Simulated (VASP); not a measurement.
Crystal: Mg5Sn.

```xyz
6
Lattice="3.2486 0.0000 0.0000 -1.6243 2.8134 0.0000 0.0000 0.0000 15.4886" Properties=species:S:1:pos:R:3 pbc="T T T"
Mg    0.0000    0.0000    2.5421
Mg    0.0000    0.0000   12.9464
Mg    1.6243    0.9378    5.1718
Mg    1.6243    0.9378   10.3168
Mg    0.0000    0.0000    7.7443
Sn    1.6243    0.9378    0.0000
```

Base run:

| Quantity | Value |
| --- | --- |
| Program | VASP 6.6.1 |
| Functional | PBEsol |
| Potentials or basis | VASP PAW PBE potentials, release 64 (Mg, Sn_d) |
| Cutoff | 600 eV |
| k mesh | 10 × 10 × 2 |
| Occupations | methfessel-paxton, width 0.15 eV |
| Spin | no spin polarisation |

Its results: pressure -0.7 GPa; largest force 0.116 eV/Å.

Q: The run is repeated on the same cell with these changes: k mesh from 10 × 10 × 2 to 5 × 5 × 1. What comes out?

A: Pressure -0.2 GPa; largest force 0.030 eV/Å.

Caveats: some runs use coarse meshes; the PAW data sets were made with another functional, which shifts forces and pressure a little.

Cost: of two timed runs behind this (PBEsol single point; inputs of 6 atoms), the shorter needed 75 s of wall time and the longer 3.8 min, on one MPI rank of Intel Xeon 8259CL. Launch command: `mpirun -np 1 vasp_std > vasp.out`. The hosts were shared, so the times are rough.
